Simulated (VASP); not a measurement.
# Fe (Im-3m) in VASP: a series of runs

The runs below take Fe through single point, with r2SCAN.

Everything below comes from runs of VASP 6.6.1. Logs are shortened: lines on timing, memory, paths and dates and some standing lists are left out, and cuts for length are marked.

### 1 The cell of the first run

The structure is cubic, space group Im-3m (No. 229). Conventional cell: a = 2.730 Å, b = 2.730 Å, c = 2.730 Å, α = 90.00°, β = 90.00°, γ = 90.00°. Within 3.1 Å of Fe (site symmetry m-3m) lie 14 Fe at 2.36 to 2.73 Å.

### 2 Single point, r2SCAN

Contents of POSCAR:

```
Fe
1.0
   -1.3650158401      1.3650158401      1.3650158401
    1.3650158401     -1.3650158401      1.3650158401
    1.3650158401      1.3650158401     -1.3650158401
Fe
1
Direct
    0.0000000000      0.0000000000      0.0000000000
```

Contents of INCAR.step1:

```
SYSTEM = Fe
PREC = Accurate
ENCUT = 520
ISMEAR = -1
SIGMA = 0.1
LREAL = .False.
LASPH = .True.
NELM = 60
NBANDS = 10
GGA = PE
ALGO = Normal
EDIFF = 1E-4
LWAVE = .True.
LCHARG = .False.
```

Contents of INCAR.step2:

```
SYSTEM = Fe
PREC = Accurate
ENCUT = 520
EDIFF = 1E-7
ISMEAR = -1
SIGMA = 0.1
LREAL = .False.
LASPH = .True.
NELM = 60
ALGO = Normal
ISIF = 2
LWAVE = .False.
LCHARG = .False.
METAGGA = R2SCAN
LMIXTAU = .True.
NBANDS = 10
ISTART = 1
```

Contents of KPOINTS:

```
Automatic mesh
0
Gamma
  26 26 26
  0 0 0
```

Potentials or basis: VASP PAW PBE potentials, release 64 (Fe).

On the command line:

```
$ cat potpaw_PBE.64/Fe/POTCAR > POTCAR
$ cp INCAR.step1 INCAR
$ mpirun -np 1 vasp_std > vasp.out
$ cp INCAR.step2 INCAR
$ mpirun -np 1 vasp_std > vasp.out
```

OUTCAR:

```text
SYSTEM = Fe
   PREC = Accurate
   ENCUT = 520
   EDIFF = 1E-7
   ISMEAR = -1
   LREAL = .False.
   LASPH = .True.
   NELM = 60
   ISIF = 2
   METAGGA = R2SCAN
   ISTART = 1

 ion  position               nearest neighbor table
   1  0.000  0.000  0.000-

  LATTYP: Found a body centered cubic cell.
 ALAT       =     2.7300316802

  Lattice vectors:

 A1 = (  -1.3650158401,   1.3650158401,   1.3650158401)
 A2 = (   1.3650158401,  -1.3650158401,   1.3650158401)
 A3 = (   1.3650158401,   1.3650158401,  -1.3650158401)

Analysis of symmetry for initial positions (statically):
=====================================================================
 Subroutine PRICEL returns:
 Original cell was already a primitive cell.

 Routine SETGRP: Setting up the symmetry group for a
 body centered cubic supercell.

 Subroutine GETGRP returns: Found 48 space group operations
 (whereof 48 operations were pure point group operations)
 out of a pool of 48 trial point group operations.

The static configuration has the point symmetry O_h .

Analysis of symmetry for dynamics (positions and initial velocities):
=====================================================================
 Subroutine PRICEL returns:
 Original cell was already a primitive cell.

 Routine SETGRP: Setting up the symmetry group for a
 body centered cubic supercell.

 Subroutine GETGRP returns: Found 48 space group operations
 (whereof 48 operations were pure point group operations)
 out of a pool of 48 trial point group operations.

The dynamic configuration has the point symmetry O_h .

 Subroutine INISYM returns: Found 48 space group operations
 (whereof 48 operations are pure point group operations),
 and found     1 'primitive' translations

----------------------------------------------------------------------------------------

                                     Primitive cell

  volume of cell :      10.1736

  direct lattice vectors                    reciprocal lattice vectors
    -1.365015840  1.365015840  1.365015840     0.000000000  0.366296116  0.366296116
     1.365015840 -1.365015840  1.365015840     0.366296116  0.000000000  0.366296116
     1.365015840  1.365015840 -1.365015840     0.366296116  0.366296116  0.000000000

  length of vectors
     2.364276788  2.364276788  2.364276788     0.518020935  0.518020935  0.518020935

  position of ions in fractional coordinates (direct lattice)
     0.000000000  0.000000000  0.000000000

  ion indices of the primitive-cell ions
   primitive index   ion index
                 1           1

----------------------------------------------------------------------------------------

 KPOINTS: Automatic mesh

Automatic generation of k-mesh.
 Grid dimensions read from file:
 generate k-points for:   26   26   26

 Generating k-lattice:

  Cartesian coordinates                     Fractional coordinates (reciprocal lattice)
     0.000000000  0.014088312  0.014088312     0.038461538  0.000000000  0.000000000
     0.014088312  0.000000000  0.014088312     0.000000000  0.038461538  0.000000000
     0.014088312  0.014088312  0.000000000     0.000000000  0.000000000  0.038461538

  Length of vectors
     0.019923882  0.019923882  0.019923882

  Shift w.r.t. Gamma in fractional coordinates (k-lattice)
     0.000000000  0.000000000  0.000000000

 Subroutine IBZKPT returns following result:
 ===========================================

 Found    511 irreducible k-points:

 Following reciprocal coordinates:
            Coordinates               Weight
  0.000000  0.000000  0.000000      1.000000
  0.038462  0.000000  0.000000     12.000000
  0.076923  0.000000  0.000000     12.000000
  0.115385  0.000000  0.000000     12.000000
  0.153846  0.000000  0.000000     12.000000
  0.192308  0.000000  0.000000     12.000000
[... 16 lines left out ...]
  0.346154  0.038462  0.000000     48.000000
  0.384615  0.038462  0.000000     48.000000
 [... further k-points ...]
   k-points           NKPTS =    511   k-points in BZ     NKDIM =    511   number of bands    NBANDS=     10
   number of dos      NEDOS =    301   number of ions     NIONS =      1
   total plane-waves  NPLWV =   5832
   dimension x,y,z NGX =    18 NGY =   18 NGZ =   18
   dimension x,y,z NGXF=    36 NGYF=   36 NGZF=   36
   ions per type =               1
   NGX,Y,Z   is equivalent  to a cutoff of  12.66, 12.66, 12.66 a.u.
   NGXF,Y,Z  is equivalent  to a cutoff of  25.31, 25.31, 25.31 a.u.
 SYSTEM =  Fe
   PREC   = accura    normal or accurate (medium, high low for compatibility)
   ISTART =      1    job   : 0-new  1-cont  2-samecut
   ICHARG =      0    charge: 1-file 2-atom 10-const
   ISPIN  =      1    spin polarized calculation?
   LNONCOLLINEAR =      F non collinear calculations
   LSORBIT =      F    spin-orbit coupling
   LASPH  =      T    aspherical Exc in radial PAW
   ENCUT  =  520.0 eV  38.22 Ry    6.18 a.u.   4.40  4.40  4.40*2*pi/ulx,y,z
   NELM   =     60;   NELMIN=  2; NELMDL=  0     # of ELM steps
   EDIFF  = 0.1E-06   stopping-criterion for ELM
   LREAL  =      F    real-space projection
   EDIFFG = 0.1E-05   stopping-criterion for IOM
   NSW    =      0    number of steps for IOM
   IBRION =     -1    ionic relax: 0-MD 1-quasi-New 2-CG
   NFREE  =      0    steps in history (QN), initial steepest desc. (CG)
   ISIF   =      2    stress and relaxation
   ISYM   =      2    0-nonsym 1-usesym 2-fastsym
   POTIM  = 0.5000    time-step for ionic-motion
   TEBEG  =    0.0;   TEEND  =   0.0 temperature during run
   PSTRESS=    0.0 pullay stress
   NELECT =       8.0000    total number of electrons
   NUPDOWN=      -1.0000    fix difference up-down
   EMIN   =  10.00;   EMAX   =-10.00  energy-range for DOS
   EFERMI =   0.00;   METHOD = LEGACY
   ISMEAR =    -1;   SIGMA  =   0.10  broadening in eV -4-tet -1-fermi 0-gaus
   EFERMI_NEDOS =   21; number of points for ismear=-14 and -15
   IALGO  =     38    algorithm
   IMIX   =      4    mixing-type and parameters
     AMIX     =   0.40;   BMIX     =  1.00
     AMIX_MAG =   1.60;   BMIX_MAG =  1.00
  volume/ion in A,a.u.               =      10.17        68.65
  Fermi-wavevector in a.u.,A,eV,Ry     =   1.511056  2.855481 31.066037  2.283289
  Thomas-Fermi vector in A             =   2.621164
   LORBIT       =      0    0 simple, 1 ext, 2 COOP (PROOUT), +10 PAW based schemes
   METAGGA = R2SCAN    functional components
   LHFCALC =     F    Hartree Fock is set to
   AEXX    =    0.0000 exact exchange contribution
   IVDW    =     0    specifies the selected vdW correction
   LEPSILON=     F    determine dielectric tensor
   LRPA    =     F    only Hartree local field effects (RPA)
 non-spin polarized calculation
  energy-cutoff  :      520.00
  volume of cell :       10.17
 maximum number of plane-waves:       281
 NGX is ok and might be reduce to    18
   NGX =  9   NGY =  9   NGZ =  9

 number of electron       7.9999991 magnetization

 Free energy of the ion-electron system (eV)
  ---------------------------------------------------
  ext. energy  EPLUGINS =         0.00000000
  ---------------------------------------------------
  free energy    TOTEN  =       -13.34579626 eV

  energy without entropy =      -13.25234386  energy(sigma->0) =      -13.29907006

 E-fermi :   6.9667     XC(G=0): -15.0368

 val. band max:        6.9645448565   @ k =   0.3462   0.1923   0.0385
 cond. band min:       6.9675879874   @ k =   0.0000   0.0000   0.0000
 fundamental gap:      0.0030431308
 Fermi energy:         6.9666664008

 k-point     1 :       0.0000    0.0000    0.0000
  band No.  band energies     occupation
      1      -2.6295      2.00000
      2       4.9564      2.00000
      3       4.9564      2.00000
      4       4.9564      2.00000
      5       6.9676      0.99539
      6       6.9676      0.99539
      7      34.1429      0.00000
      8      34.1429      0.00000
      9      34.1429      0.00000
     10      40.2288      0.00000

 k-point     2 :       0.0385    0.0000    0.0000
  band No.  band energies     occupation
      1      -2.5593      2.00000
      2       4.9340      2.00000
      3       4.9540      2.00000
      4       4.9976      2.00000
      5       6.9432      1.11667
      6       6.9693      0.98667
      7      33.7118      0.00000
      8      34.0610      0.00000
      9      34.1130      0.00000
     10      40.0340      0.00000

 k-point     3 :       0.0769    0.0000    0.0000
  band No.  band energies     occupation
      1      -2.3506      2.00000
      2       4.8684      2.00000
      3       4.9440      2.00000
      4       5.1198      2.00000
      5       6.8770      1.42046
      6       6.9748      0.95917
      7      32.6174      0.00000
      8      33.7868      0.00000
      9      34.0303      0.00000
     10      39.6980      0.00000

 k-point     4 :       0.1154    0.0000    0.0000
  band No.  band energies     occupation
      1      -2.0100      2.00000
      2       4.7645      2.00000
      3       4.9190      2.00000
      4       5.3187      2.00000
      5       6.7883      1.71229
      6       6.9848      0.90966
      7      31.1457      0.00000
      8      33.2770      0.00000
      9      33.9114      0.00000
     10      39.5654      0.00000
[... 222 lines left out ...]
 k-point    22 :       0.3077    0.0385    0.0000
  band No.  band energies     occupation
      1       1.1043      2.00000
      2       3.9008      2.00000
      3       4.9638      2.00000
      4       6.7337      1.82258
      5       7.1627      0.24689
      6       7.3664      0.03606
      7      21.2274      0.00000
      8      28.4666      0.00000
      9      32.0601      0.00000
     10      33.8044      0.00000

 k-point    23 :       0.3462    0.0385    0.0000
  band No.  band energies     occupation
      1       1.4222      2.00000
      2       3.7682      2.00000
      3       5.4059      2.00000
      4       6.8086      1.65871
      5       7.2118      0.15872
      6       7.7551      0.00075
      7      19.5510      0.00000
      8      27.8707      0.00000
      9      31.2944      0.00000
     10      33.6490      0.00000

 k-point    24 :       0.3846    0.0385    0.0000
  band No.  band energies     occupation
      1       1.5768      2.00000
      2       3.6630      2.00000
      3       5.9799      1.99990
      4       6.8756      1.42615
      5       7.2766      0.08625
      6       8.1028      0.00002
      7      18.0674      0.00000
      8      27.4054      0.00000
      9      30.6659      0.00000
     10      33.5525      0.00000

 [... further k-points ...]

------------------------ aborting loop because EDIFF is reached ----------------------------------------

  FORCE on cell =-STRESS in cart. coord.  units (eV):
  Direction    XX          YY          ZZ          XY          YZ          ZX
  --------------------------------------------------------------------------------------
  -------------------------------------------------------------------------------------
  Total        0.0429762      0.0429762      0.0429762      0.0000000      0.0000000     -0.0000000
  in kB        6.7680825      6.7680825      6.7680825      0.0000000      0.0000000     -0.0000000
  external PRESSURE =       6.7680825 kB  Pullay stress =       0.0000000 kB

 VOLUME and BASIS-vectors are now :
 -----------------------------------------------------------------------------
  energy-cutoff  :      520.00
  volume of cell :       10.17
      direct lattice vectors                 reciprocal lattice vectors
    -1.365015840  1.365015840  1.365015840     0.000000000  0.366296116  0.366296116
     1.365015840 -1.365015840  1.365015840     0.366296116  0.000000000  0.366296116
     1.365015840  1.365015840 -1.365015840     0.366296116  0.366296116  0.000000000

 POSITION                                       TOTAL-FORCE (eV/Angst)
 -----------------------------------------------------------------------------------
      0.00000      0.00000      0.00000        -0.000000     -0.000000     -0.000000
 -----------------------------------------------------------------------------------
    total drift:                                0.000000      0.000000      0.000000

  FREE ENERGIE OF THE ION-ELECTRON SYSTEM (eV)
  ---------------------------------------------------
  free  energy   TOTEN  =       -13.3457962561 eV

  energy  without entropy=      -13.2523438563  energy(sigma->0) =      -13.29907006
```

It took 2.5 min on 1 thread of Intel Xeon Platinum 8259CL at 2.50GHz (Skylake/Cascade Lake), shared host; peak memory 0.17 GiB.

Results:

```
Free energy            : -13.3458 eV
Pressure               : 0.7 GPa
Band gap on the k mesh : zero (band 4 reaches 7.98 eV, above the bottom of band 5 at 5.81 eV)
```

Levels at points of the mesh, in eV from the Fermi level:
| k point | band 1 | band 2 | band 3 | band 4 | band 5 | band 6 | band 7 | band 8 | band 9 |
| --- | --- | --- | --- | --- | --- | --- | --- | --- | --- |
| (0.00, 0.00, 0.00) | -9.60 | -2.01 | -2.01 | -2.01 | 0.00 | 0.00 | 27.18 | 27.18 | 27.18 |
| (0.50, 0.00, 0.00) | -5.35 | -3.43 | -0.06 | 0.28 | 0.36 | 1.36 | 9.17 | 20.17 | 23.39 |
| (0.50, 0.50, 0.50) | -5.06 | -5.06 | 1.02 | 1.02 | 1.02 | 11.31 | 11.31 | 11.31 | 17.59 |

Caveat: the PAW data sets were made with another functional, which shifts forces and pressure a little; the run has no spin polarisation. Spin polarisation is off, so any magnetic state and its effect on volume and gap are missing.

### 3 Single point, r2SCAN

POSCAR is that of step 2.

Contents of INCAR.step1:

```
PREC = Accurate
ENCUT = 660
ISMEAR = -1
SIGMA = 0.1
LREAL = F
LASPH = T
NELM = 120
NBANDS = 10
GGA = PE
ALGO = Normal
EDIFF = 1E-5
LWAVE = T
LCHARG = F
GGA_COMPAT = F
```

Contents of INCAR.step2:

```
PREC = Accurate
ENCUT = 660
EDIFF = 1E-6
ISMEAR = -1
SIGMA = 0.1
LREAL = F
LASPH = T
NELM = 120
ALGO = Normal
ISIF = 2
LWAVE = F
LCHARG = T
METAGGA = R2SCAN
LMIXTAU = T
LELF = T
LVHAR = T
NBANDS = 10
ISTART = 1
GGA_COMPAT = F
```

Contents of KPOINTS:

```
Automatic mesh
0
Gamma
  15 15 15
```

Potentials or basis: VASP PAW PBE potentials, release 64 (Fe).

On the command line:

```
$ cat potpaw_PBE.64/Fe/POTCAR > POTCAR
$ cp INCAR.step1 INCAR
$ mpirun -np 1 vasp_std > vasp.out
$ cp INCAR.step2 INCAR
$ mpirun -np 1 vasp_std > vasp.out
```

It took 51 s on 1 thread of Intel Xeon 6975P-C, shared host; peak memory 0.14 GiB.

Results (log left out):

* Free energy: -13.3469 eV
* Pressure: 0.5 GPa
* Band gap on the k mesh: zero (band 4 reaches 7.90 eV, above the bottom of band 5 at 5.89 eV)

Levels at points of the mesh, in eV from the Fermi level:
| k point | band 1 | band 2 | band 3 | band 4 | band 5 | band 6 | band 7 | band 8 | band 9 |
| --- | --- | --- | --- | --- | --- | --- | --- | --- | --- |
| (0.00, 0.00, 0.00) | -9.60 | -2.01 | -2.01 | -2.01 | 0.00 | 0.00 | 27.17 | 27.17 | 27.17 |

Caveat: the PAW data sets were made with another functional, which shifts forces and pressure a little; the run has no spin polarisation. Spin polarisation is off, so any magnetic state and its effect on volume and gap are missing.
